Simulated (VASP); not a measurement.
Here is a VASP 6.6.1 calculation.

INCAR

```
ALGO = Normal
EDIFF = 1E-6
ENCUT = 500
GGA = PE
GGA_COMPAT = False
ISIF = 2
ISMEAR = 0
LASPH = True
LCHARG = False
LMAXMIX = 6
LREAL = False
LWAVE = False
NBANDS = 20
NELM = 200
PREC = Accurate
SIGMA = 0.2
```

Contents of KPOINTS:

```
k-points
0
Gamma
  6 6 6
```

File POSCAR:

```
NdMo
1.0
    0.0000000000      2.9468255011      2.9468255011
    2.9468255011      0.0000000000      2.9468255011
    2.9468255011      2.9468255011      0.0000000000
Nd Mo
1 1
Direct
    0.5000000000      0.5000000000      0.5000000000
    0.0000000000      0.0000000000      0.0000000000
```

Potentials or basis: VASP PAW PBE potentials, release 64 (Nd_3, Mo_sv), 4f in core.

Run with:

```console
$ cat potpaw_PBE.64/Nd_3/POTCAR potpaw_PBE.64/Mo_sv/POTCAR > POTCAR
$ mpirun -np 1 vasp_std > vasp.out
```

(1) Predict the pressure.

(2) What does it give for the band gap on the k mesh?

Results:

(1) 0.2 GPa.

(2) zero (an odd number of electrons rules out a gap without spin polarisation).

Caveat: spin-orbit coupling is left out, which moves the levels of the heavy elements; the 4f electrons are frozen in the core, so they carry no moment and show no levels.

Cost: the PBE single point behind this (2 atoms in its input) needed 13 s of wall time on one MPI rank of Intel Xeon Platinum 8488C (Sapphire Rapids). The host was shared with other jobs.
